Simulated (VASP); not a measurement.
# NiO (P4_2/mmc) in VASP: notebook, part 2 of 2

VASP 6.6.1. Earlier steps stand in the parts before.

### Step 3. Relaxation of shape and atoms at fixed volume, PBE (10.63 Å³/atom)

This run uses another cell than the first one, of 10.63 Å³/atom.

Contents of INCAR:

```
PREC = Accurate
ENCUT = 600
EDIFF = 1E-7
ISMEAR = 0
SIGMA = 0.1
LREAL = False
LASPH = True
NELM = 60
ALGO = Normal
ISIF = 4
LWAVE = False
LCHARG = False
GGA = PE
IBRION = 2
NSW = 50
EDIFFG = -0.01
```

Contents of KPOINTS:

```
Automatic mesh
0
Gamma
  16 16 10
```

Contents of POSCAR:

```
NiO
1.0
    2.8945380964      0.0000000000      0.0000000000
    0.0000000000      2.8945380964      0.0000000000
    0.0000000000      0.0000000000      5.0769684760
Ni O
2 2
Direct
    0.0000000000      0.5000000000      0.5000000000
    0.5000000000      0.0000000000      0.0000000000
    0.0000000000      0.0000000000      0.2500000000
    0.0000000000      0.0000000000      0.7500000000
```

Potentials or basis: VASP PAW PBE potentials, release 64 (Ni, O).

Run with:

```bash
$ cat potpaw_PBE.64/Ni/POTCAR potpaw_PBE.64/O/POTCAR > POTCAR
$ mpirun -np 1 vasp_std > vasp.out
```

OUTCAR:

```text
PREC = Accurate
   ENCUT = 600
   EDIFF = 1E-7
   ISMEAR = 0
   LREAL = False
   LASPH = True
   NELM = 60
   ISIF = 4
   GGA = PE
   IBRION = 2
   NSW = 50
   EDIFFG = -0.01

 ion  position               nearest neighbor table
   1  0.000  0.500  0.500-   3 1.92   4 1.92   3 1.92   4 1.92
   2  0.500  0.000  0.000-   3 1.92   4 1.92   3 1.92   4 1.92
   3  0.000  0.000  0.250-   1 1.92   2 1.92   1 1.92   2 1.92
   4  0.000  0.000  0.750-   1 1.92   2 1.92   1 1.92   2 1.92

  LATTYP: Found a simple tetragonal cell.
 ALAT       =     2.8945380964
 C/A-ratio  =     1.7539822614

  Lattice vectors:

 A1 = (   2.8945380964,   0.0000000000,   0.0000000000)
 A2 = (   0.0000000000,   2.8945380964,   0.0000000000)
 A3 = (   0.0000000000,   0.0000000000,   5.0769684760)

Analysis of symmetry for initial positions (statically):
=====================================================================
 Subroutine PRICEL returns:
 Original cell was already a primitive cell.

 Routine SETGRP: Setting up the symmetry group for a
 simple tetragonal supercell.

 Subroutine GETGRP returns: Found 16 space group operations
 (whereof  8 operations were pure point group operations)
 out of a pool of 16 trial point group operations.

The static configuration has the point symmetry D_2h.
 The point group associated with its full space group is D_4h.

Analysis of symmetry for dynamics (positions and initial velocities):
=====================================================================
 Subroutine PRICEL returns:
 Original cell was already a primitive cell.

 Routine SETGRP: Setting up the symmetry group for a
 simple tetragonal supercell.

 Subroutine GETGRP returns: Found 16 space group operations
 (whereof  8 operations were pure point group operations)
 out of a pool of 16 trial point group operations.

[... 129 lines left out ...]
   LORBIT       =      0    0 simple, 1 ext, 2 COOP (PROOUT), +10 PAW based schemes
   GGA     = PE    functional components
   LHFCALC =     F    Hartree Fock is set to
   AEXX    =    0.0000 exact exchange contribution
   IVDW    =     0    specifies the selected vdW correction
   LEPSILON=     F    determine dielectric tensor
   LRPA    =     F    only Hartree local field effects (RPA)
 conjugate gradient relaxation of ions
 non-spin polarized calculation
 Gauss-broadening in eV      SIGMA  =   0.10
  energy-cutoff  :      600.00
  volume of cell :       42.54
 maximum number of plane-waves:      1460
 NGX is ok and might be reduce to    24
   NGX = 11   NGY = 11   NGZ = 21

--------------------------------------- Ionic step        1  -------------------------------------------

 number of electron      32.0000021 magnetization

 Free energy of the ion-electron system (eV)
  ---------------------------------------------------
  ext. energy  EPLUGINS =         0.00000000
  ---------------------------------------------------
  free energy    TOTEN  =       -24.20996813 eV

  energy without entropy =      -24.19889949  energy(sigma->0) =      -24.20443381

------------------------ aborting loop because EDIFF is reached ----------------------------------------

  FORCE on cell =-STRESS in cart. coord.  units (eV):
  Direction    XX          YY          ZZ          XY          YZ          ZX
  --------------------------------------------------------------------------------------
  -------------------------------------------------------------------------------------
  Total       -2.3307550     -2.3307550     -2.6871514     -0.0000000      0.0000000      0.0000000
  in kB      -87.7898298    -87.7898298   -101.2137970     -0.0000000      0.0000000      0.0000000
  external PRESSURE =     -92.2644856 kB  Pullay stress =       0.0000000 kB
[... 101 lines left out ...]
--------------------------------------- Ionic step        4  -------------------------------------------

 number of electron      32.0000020 magnetization

 Free energy of the ion-electron system (eV)
  ---------------------------------------------------
  ext. energy  EPLUGINS =         0.00000000
  ---------------------------------------------------
  free energy    TOTEN  =       -24.21078646 eV

  energy without entropy =      -24.19989425  energy(sigma->0) =      -24.20534036

 E-fermi :   5.8254     XC(G=0): -11.5900

 val. band max:        5.8246367690   @ k =   0.5000   0.2500   0.1000
 cond. band min:       5.8276354709   @ k =   0.5000   0.4375   0.2000
 fundamental gap:      0.0029987019
 Fermi energy:         5.8253556361

 k-point     1 :       0.0000    0.0000    0.0000
  band No.  band energies     occupation
      1     -14.4607      2.00000
      2     -13.0540      2.00000
      3      -2.5703      2.00000
      4       0.2823      2.00000
      5       0.2823      2.00000
      6       2.0530      2.00000
[... 541 lines left out ...]
     19      10.3876      0.00000
     20      12.2556      0.00000

 [... further k-points ...]

------------------------ aborting loop because EDIFF is reached ----------------------------------------

  FORCE on cell =-STRESS in cart. coord.  units (eV):
  Direction    XX          YY          ZZ          XY          YZ          ZX
  --------------------------------------------------------------------------------------
  -------------------------------------------------------------------------------------
  Total       -2.3779356     -2.3779356     -2.3791231      0.0000000      0.0000000      0.0000000
  in kB      -89.5669267    -89.5669267    -89.6116527      0.0000000      0.0000000      0.0000000
  external PRESSURE =     -89.5818354 kB  Pullay stress =       0.0000000 kB
[... 19 lines left out ...]
  FREE ENERGIE OF THE ION-ELECTRON SYSTEM (eV)
  ---------------------------------------------------
  free  energy   TOTEN  =       -24.2107864623 eV

  energy  without entropy=      -24.1998942509  energy(sigma->0) =      -24.20534036

 reached required accuracy - stopping structural energy minimisation
```

CONTCAR:

```text
NiO
   1.00000000000000
     2.9013330477920505    0.0000000000000000    0.0000000000000000
    -0.0000000000000000    2.9013330477920505    0.0000000000000000
     0.0000000000000000    0.0000000000000000    5.0532157000166205
  Ni              O
     2     2
Direct
     0.0000000000000000    0.5000000000000000    0.5000000000000000
     0.5000000000000000    0.0000000000000000    0.0000000000000000
     0.0000000000000000    0.0000000000000000    0.2500000000000000
     0.0000000000000000    0.0000000000000000    0.7500000000000000

  0.00000000E+00  0.00000000E+00  0.00000000E+00
  0.00000000E+00  0.00000000E+00  0.00000000E+00
  0.00000000E+00  0.00000000E+00  0.00000000E+00
  0.00000000E+00  0.00000000E+00  0.00000000E+00
```

It took 4.8 min on 1 thread of Intel Xeon Platinum 8559C (Emerald Rapids), shared host; peak memory 0.37 GiB.

What came out:

- Free energy: -24.2108 eV
- Energy gained by relaxing: 0.2 meV/atom
- Ionic steps: 4
- Pressure after relaxing: -9.0 GPa
- Band gap on the k mesh: zero (bands 16 and 17 overlap by 0.36 eV)

Step by step:
```tsv
step	energy change (eV)	largest force (eV/Å)	pressure (GPa)	volume (Å³)
1	0.0000	0.0000	-9.23	42.54
2	-0.0007	0.0000	-9.06	42.54
3	-0.0008	0.0000	-8.90	42.54
4	-0.0008	0.0000	-8.96	42.54
```

Final structure:
```yaml
crystal:
  lattice:
    - [2.90133, 0.00000, 0.00000]
    - [0.00000, 2.90133, 0.00000]
    - [0.00000, 0.00000, 5.05322]
  atoms:
    - { symbol: Ni, position: [0.00000, 0.50000, 0.50000] }
    - { symbol: Ni, position: [0.50000, 0.00000, 0.00000] }
    - { symbol: O, position: [0.00000, 0.00000, 0.25000] }
    - { symbol: O, position: [0.00000, 0.00000, 0.75000] }
```

Levels at points of the mesh, in eV from the Fermi level:
```
           k point  band 13  band 14  band 15  band 16  band 17  band 18  band 19  band 20
(0.00, 0.00, 0.00)    -1.16    -1.09    -0.97    -0.93     1.46     1.46     2.49     6.48
(0.50, 0.00, 0.00)    -1.14    -0.76    -0.53    -0.13     0.91     1.15     4.39     6.69
(0.50, 0.50, 0.00)    -1.37    -1.08    -0.55     0.19     0.19     1.79     2.55     8.11
(0.00, 0.00, 0.50)    -1.03    -1.03    -0.49    -0.49     0.82     0.82     4.32     4.32
(0.50, 0.00, 0.50)    -1.40    -1.03    -0.84    -0.37     0.82     1.50     4.74     6.85
(0.50, 0.50, 0.50)    -0.89    -0.89     0.01     0.01     0.36     0.36     4.68     4.68
```

Caveat: the run has no spin polarisation; semilocal functionals often make such compounds metallic where correlation or magnetic order opens a gap, which also shifts bond lengths. Spin polarisation is off, so any magnetic state and its effect on volume and gap are missing.
